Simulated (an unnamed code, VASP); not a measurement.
# WSe2 in VASP and in the unnamed code

INCAR

```
ALGO = Normal
DIPOL = 0.5 0.5 0.398
EDIFF = 1E-6
ENCUT = 520
GGA = PE
IDIPOL = 3
ISIF = 2
ISMEAR = 0
IVDW = 12
LASPH = True
LCHARG = True
LDIPOL = True
LELF = True
LREAL = False
LVACPOTAV = True
LVHAR = True
LWAVE = False
NBANDS = 35
NELM = 100
PREC = Accurate
SIGMA = 0.05
```

File KPOINTS:

```
k-points
0
Gamma
  9 9 1
```

Contents of POSCAR:

```
WSe2
1.0
    3.2854928007      0.0000000000      0.0000000000
   -1.6427464003      2.8453202293      0.0000000000
    0.0000000000      0.0000000000     24.2386464730
Se W
4 2
Direct
    0.3333333333      0.6666666667      0.1856539310
    0.3333333333      0.6666666667      0.3246601763
    0.3333333333      0.8333333333      0.4715330639
    0.3333333333      0.8333333333      0.6105393092
    0.6666666667      0.3333333333      0.2551570536
    0.6666666667      0.5000000000      0.5410361865
```

Input for the unnamed code:

```yaml
crystal:
  lattice:
    - [3.2854928007, 0.0, 0.0]
    - [-1.6427464003, 2.8453202293, 0.0]
    - [0.0, 0.0, 24.238646473]
  atoms:
    - { symbol: Se, position: [0.3333333333, 0.6666666667, 0.185653931] }
    - { symbol: W, position: [0.6666666667, 0.3333333333, 0.2551570536] }
    - { symbol: Se, position: [0.3333333333, 0.6666666667, 0.3246601763] }
    - { symbol: Se, position: [0.3333333333, 0.8333333333, 0.4715330639] }
    - { symbol: W, position: [0.6666666667, 0.5, 0.5410361865] }
    - { symbol: Se, position: [0.3333333333, 0.8333333333, 0.6105393092] }
basis:
  ecutwfc: 420
kpoints:
  mp_grid: { grid: [9, 9, 1] }
hamiltonian:
  xc: pbe
  pseudopotentials: { kind: paw, paw: { folder: soft_1 } }
  dispersion: d3bj
scf:
  occupations: { method: gaussian, width: 0.05 }
output:
  forces: true
  eigenvalues: true
efield:
  axis: 3
  dipole_correction: true
  ramp_width: 0.04
```

Alike in both runs: task single point; functional PBE; dispersion D3(BJ); k mesh 9 × 9 × 1; occupations gaussian, width 0.05 eV; no spin polarisation.

|  | VASP | unnamed code |
| --- | --- | --- |
| version | VASP 6.6.1 | unnamed code |
| potentials or method | VASP PAW PBE potentials, release 64 (Se, W_sv) | scalar-relativistic, plane waves, PAW |
| plane-wave cutoff (eV) | 520 | 420 |
| valence electrons in the cell | 52 | 92 |

```tsv
	VASP	unnamed code	unnamed code less VASP
gap on the k mesh at the Fermi level (eV)	1.52	1.52	-0.001
least direct gap on the mesh (eV)	1.64	1.65	+0.004
rms of the force components (eV/Å)	0.020	0.016	-0.0041
```

VASP's potentials hold 52 valence electrons a cell and the unnamed code's 92, so a difference there can come from the potentials and not from the codes.

Neither program's run includes spin-orbit coupling.

Run times:

|  | VASP | unnamed code |
| --- | --- | --- |
| wall time | not given | 74 s |
| run on | 1 core | 1 thread |
| processor | AMD EPYC 7R13 (Zen 3) | Arm Neoverse V2 |
| launch command | `mpirun -np 1 vasp_std > vasp.out` | `dft run input.yaml --threads 1 --pin off --max-ram 3072MiB --backend cpu --events-out ev --progress --plain --runs-dir out` |

Each run was timed once on a shared host, so it is rough. A time includes anything else that the run computed. The unnamed code was a development build. These times show the scale of the cost.
